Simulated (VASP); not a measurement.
# CoSi2 (Fm-3m) in VASP: further runs, part 2 of 2

VASP 6.6.1. Earlier steps stand in the parts before.

**4. Single point, PBE**

This run uses another cell than the first one, of 12.83 Å³/atom.

INCAR reads:

```
PREC     = Accurate       # precision mode
ENCUT    = 520            # plane-wave cutoff, eV
EDIFF    = 1E-6           # SCF threshold, eV
ISMEAR   = 0              # smearing method
SIGMA    = 0.1            # smearing width, eV
LREAL    = F              # projectors in reciprocal space
LASPH    = T              # aspherical terms in the spheres
NELM     = 100            # most SCF steps
ALGO     = Normal         # electronic algorithm
ISIF     = 2              # what is computed and relaxed
LWAVE    = F              # write WAVECAR
LCHARG   = F              # write CHGCAR
GGA      = PE             # functional
NBANDS   = 16             # bands
```

KPOINTS reads:

```
Automatic mesh
0
Gamma
  14 14 14
```

POSCAR reads:

```
CoSi2
1.0
    0.0000000000      2.6799219342      2.6799219342
    2.6799219342      0.0000000000      2.6799219342
    2.6799219342      2.6799219342      0.0000000000
Co Si
1 2
Direct
    0.0000000000      0.0000000000      0.0000000000
    0.2500000000      0.2500000000      0.2500000000
    0.7500000000      0.7500000000      0.7500000000
```

Potentials or basis: VASP PAW PBE potentials, release 64 (Co, Si).

Command:

```
$ cat potpaw_PBE.64/Co/POTCAR potpaw_PBE.64/Si/POTCAR > POTCAR
$ mpirun -np 1 vasp_std > vasp.out
```

OUTCAR:

```text
PREC = Accurate
   ENCUT = 520
   EDIFF = 1E-6
   ISMEAR = 0
   LREAL = F
   LASPH = T
   NELM = 100
   ISIF = 2
   GGA = PE

 ion  position               nearest neighbor table
   1  0.000  0.000  0.000-   2 2.32   3 2.32   3 2.32   3 2.32   3 2.32   2 2.32   2 2.32   2 2.32

   2  0.250  0.250  0.250-   1 2.32   1 2.32   1 2.32   1 2.32   3 2.68   3 2.68   3 2.68   3 2.68
                             3 2.68   3 2.68
   3  0.750  0.750  0.750-   1 2.32   1 2.32   1 2.32   1 2.32   2 2.68   2 2.68   2 2.68   2 2.68
                             2 2.68   2 2.68

  LATTYP: Found a face centered cubic cell.
 ALAT       =     5.3598438684

  Lattice vectors:

 A1 = (   0.0000000000,   2.6799219342,   2.6799219342)
 A2 = (   2.6799219342,   0.0000000000,   2.6799219342)
 A3 = (   2.6799219342,   2.6799219342,   0.0000000000)

Analysis of symmetry for initial positions (statically):
=====================================================================
 Subroutine PRICEL returns:
 Original cell was already a primitive cell.

 Routine SETGRP: Setting up the symmetry group for a
 face centered cubic supercell.

 Subroutine GETGRP returns: Found 48 space group operations
 (whereof 48 operations were pure point group operations)
 out of a pool of 48 trial point group operations.

The static configuration has the point symmetry O_h .

Analysis of symmetry for dynamics (positions and initial velocities):
=====================================================================
 Subroutine PRICEL returns:
 Original cell was already a primitive cell.

 Routine SETGRP: Setting up the symmetry group for a
 face centered cubic supercell.

 Subroutine GETGRP returns: Found 48 space group operations
 (whereof 48 operations were pure point group operations)
 out of a pool of 48 trial point group operations.

The dynamic configuration has the point symmetry O_h .

 Subroutine INISYM returns: Found 48 space group operations
 (whereof 48 operations are pure point group operations),
[... 118 lines left out ...]
     AMIX_MAG =   1.60;   BMIX_MAG =  1.00
  volume/ion in A,a.u.               =      12.83        86.59
  Fermi-wavevector in a.u.,A,eV,Ry     =   1.246691  2.355905 21.146715  1.554240
  Thomas-Fermi vector in A             =   2.380857
   LORBIT       =      0    0 simple, 1 ext, 2 COOP (PROOUT), +10 PAW based schemes
   GGA     = PE    functional components
   LHFCALC =     F    Hartree Fock is set to
   AEXX    =    0.0000 exact exchange contribution
   IVDW    =     0    specifies the selected vdW correction
   LEPSILON=     F    determine dielectric tensor
   LRPA    =     F    only Hartree local field effects (RPA)
 non-spin polarized calculation
 Gauss-broadening in eV      SIGMA  =   0.10
  energy-cutoff  :      520.00
  volume of cell :       38.49
 maximum number of plane-waves:      1056
   NGX = 15   NGY = 15   NGZ = 15

 number of electron      16.9999995 magnetization

 Free energy of the ion-electron system (eV)
  ---------------------------------------------------
  ext. energy  EPLUGINS =         0.00000000
  ---------------------------------------------------
  free energy    TOTEN  =       -19.29741151 eV

  energy without entropy =      -19.29224638  energy(sigma->0) =      -19.29482894

 E-fermi :  10.0757     XC(G=0): -11.7364

 val. band max:       10.0728340961   @ k =   0.4286   0.2143   0.0714
 cond. band min:      10.0933576620   @ k =   0.3571   0.0714   0.0000
 fundamental gap:      0.0205235659
 Fermi energy:        10.0756761067

 k-point     1 :       0.0000    0.0000    0.0000
  band No.  band energies     occupation
      1      -3.0440      2.00000
      2       5.9963      2.00000
      3       5.9963      2.00000
      4       5.9963      2.00000
      5       8.1643      2.00000
      6       8.1643      2.00000
[... 433 lines left out ...]
      3       6.1322      2.00000
      4       6.2077      2.00000
      5       7.3402      2.00000
      6       8.3405      2.00000
[... 8 lines left out ...]
     15      18.3866      0.00000
     16      18.6370      0.00000

 [... further k-points ...]

------------------------ aborting loop because EDIFF is reached ----------------------------------------

  FORCE on cell =-STRESS in cart. coord.  units (eV):
  Direction    XX          YY          ZZ          XY          YZ          ZX
  --------------------------------------------------------------------------------------
  -------------------------------------------------------------------------------------
  Total       -0.0550948     -0.0550948     -0.0550948      0.0000000      0.0000000     -0.0000000
  in kB       -2.2931082     -2.2931082     -2.2931082      0.0000000      0.0000000     -0.0000000
  external PRESSURE =      -2.2931082 kB  Pullay stress =       0.0000000 kB

 VOLUME and BASIS-vectors are now :
 -----------------------------------------------------------------------------
  energy-cutoff  :      520.00
  volume of cell :       38.49
      direct lattice vectors                 reciprocal lattice vectors
     0.000000000  2.679921934  2.679921934    -0.186572599  0.186572599  0.186572599
     2.679921934  0.000000000  2.679921934     0.186572599 -0.186572599  0.186572599
     2.679921934  2.679921934  0.000000000     0.186572599  0.186572599 -0.186572599

 POSITION                                       TOTAL-FORCE (eV/Angst)
 -----------------------------------------------------------------------------------
      0.00000      0.00000      0.00000         0.000000     -0.000000     -0.000000
      1.33996      1.33996      1.33996        -0.000000      0.000000      0.000000
      4.01988      4.01988      4.01988         0.000000      0.000000     -0.000000
 -----------------------------------------------------------------------------------
    total drift:                               -0.000000     -0.000000      0.000000

  FREE ENERGIE OF THE ION-ELECTRON SYSTEM (eV)
  ---------------------------------------------------
  free  energy   TOTEN  =       -19.2974115106 eV

  energy  without entropy=      -19.2922463782  energy(sigma->0) =      -19.29482894
```

OSZICAR:

```text
N       E                     dE             d eps       ncg     rms          rms(c)
DAV:   1     0.593270802817E+02    0.59327E+02   -0.68251E+03  3352   0.101E+03
DAV:   2    -0.176750531401E+02   -0.77002E+02   -0.69072E+02  3752   0.202E+02
DAV:   3    -0.206621049336E+02   -0.29871E+01   -0.29291E+01  4368   0.436E+01
DAV:   4    -0.207143314645E+02   -0.52227E-01   -0.52181E-01  3968   0.555E+00
DAV:   5    -0.207158851493E+02   -0.15537E-02   -0.15536E-02  4360   0.969E-01    0.143E+01
DAV:   6    -0.244485339987E+02   -0.37326E+01   -0.24908E+01  3568   0.103E+02    0.180E+01
DAV:   7    -0.193244342252E+02    0.51241E+01   -0.11121E+01  4176   0.809E+01    0.318E+00
DAV:   8    -0.193301254951E+02   -0.56913E-02   -0.75836E-01  4000   0.580E+00    0.192E+00
DAV:   9    -0.192974184161E+02    0.32707E-01   -0.89782E-02  3952   0.557E+00    0.492E-01
DAV:  10    -0.192976186131E+02   -0.20020E-03   -0.70016E-03  4656   0.133E+00    0.151E-01
DAV:  11    -0.192973819930E+02    0.23662E-03   -0.93949E-04  4288   0.572E-01    0.326E-02
DAV:  12    -0.192974132240E+02   -0.31231E-04   -0.90258E-05  3872   0.684E-02    0.187E-02
DAV:  13    -0.192974111569E+02    0.20671E-05   -0.77345E-06  4368   0.427E-02    0.788E-03
DAV:  14    -0.192974115106E+02   -0.35367E-06   -0.76089E-07  2280   0.995E-03
   1 F= -.19297412E+02 E0= -.19294829E+02  d E =-.516513E-02
```

stdout:

```text
POSCAR found type information on POSCAR CoSi
 POSCAR found :  2 types and       3 ions
 scaLAPACK will be used
 LDA part: xc-table for (Slater+PW92), standard interpolation
 POSCAR, INCAR and KPOINTS ok, starting setup
 FFT: planning ... GRIDC
 FFT: planning ... GRID_SOFT
 FFT: planning ... GRID
 WAVECAR not read
 entering main loop
```

It took 34 s on 1 thread of Intel Xeon Platinum 8559C (Emerald Rapids), shared host; peak memory 0.2 GiB.

What came out:

```yaml
Free_energy: -19.2974 eV
Pressure: -0.2 GPa
Band_gap_on_the_k_mesh: zero (an odd number of electrons rules out a gap without spin polarisation)
```

Caveat: the run has no spin polarisation. Spin polarisation is off, so any magnetic state and its effect on volume and gap are missing.
